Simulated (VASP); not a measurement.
Write the native input for VASP 6.6.1 that does the following.

- Task: single point
- Functional: r2SCAN
- Potentials or basis: VASP PAW PBE potentials, release 64 (Al, La, N)
- Cutoff: 520 eV
- k mesh: 12 × 12 × 2
- Occupations: gaussian, width 0.01 eV
- Spin: no spin polarisation
- Dipole correction: no
- Further INCAR settings: ALGO = Normal; EDIFF = 1e-06; NBANDS = 38

Crystal: La3AlN4.

```xyz
8
Lattice="3.8363 0.0000 0.0000 -1.9181 3.3223 0.0000 0.0000 0.0000 12.1245" Properties=species:S:1:pos:R:3 pbc="T T T"
Al    0.0000    2.2149    0.1132
La    0.0000    2.2149    5.9895
La    1.9181    1.1074    2.6444
La    1.9181    1.1074    9.3213
N     0.0000    2.2149    1.9341
N     0.0000    2.2149    8.4814
N     1.9181    1.1074    5.1588
N     1.9181    1.1074   11.8244
```

The input as run:

POSCAR

```
La3AlN4
1.0
    3.8362598481      0.0000000000      0.0000000000
   -1.9181299241      3.3222984840      0.0000000000
    0.0000000000      0.0000000000     12.1245290308
Al La N
1 3 4
Direct
    0.3333333333      0.6666666667      0.0093350384
    0.3333333333      0.6666666667      0.4939969247
    0.6666666667      0.3333333333      0.2180995055
    0.6666666667      0.3333333333      0.7687951481
    0.3333333333      0.6666666667      0.1595168731
    0.3333333333      0.6666666667      0.6995218075
    0.6666666667      0.3333333333      0.4254848087
    0.6666666667      0.3333333333      0.9752498939
```

INCAR.step1

```
ALGO = Normal
EDIFF = 1E-4
ENCUT = 520
GGA = PE
ISMEAR = 0
LASPH = T
LCHARG = F
LREAL = F
LWAVE = T
NBANDS = 38
NELM = 60
PREC = Accurate
SIGMA = 0.01
```

INCAR.step2

```
ALGO = Normal
EDIFF = 1E-6
ENCUT = 520
ISIF = 2
ISMEAR = 0
ISTART = 1
LASPH = T
LCHARG = F
LMIXTAU = T
LREAL = F
LWAVE = F
METAGGA = R2SCAN
NBANDS = 38
NELM = 60
PREC = Accurate
SIGMA = 0.01
```

KPOINTS

```
k-points
0
Gamma
  12 12 2
```

Potentials or basis: VASP PAW PBE potentials, release 64 (Al, La, N).

Command:

```console
$ cat potpaw_PBE.64/Al/POTCAR potpaw_PBE.64/La/POTCAR potpaw_PBE.64/N/POTCAR > POTCAR
$ cp INCAR.step1 INCAR
$ mpirun -np 1 vasp_std > vasp.out
$ cp INCAR.step2 INCAR
$ mpirun -np 1 vasp_std > vasp.out
```

Results of the run:

| Item | Value |
| --- | --- |
| Pressure | -0.3 GPa |
| Largest force | 0.046 eV/Å |
| Band gap on the k mesh | 0.67 eV (least direct gap 1.71 eV) |

Caveat: semilocal functionals underestimate gaps, and a narrow one can read as zero; the PAW data sets were made with another functional, which shifts forces and pressure a little; spin-orbit coupling is left out, which moves the levels of the heavy elements.

Wall time 12 min on 1 thread of Intel(R) Xeon(R) 6975P-C (Granite Rapids) (shared host), peak memory 0.44 GiB.
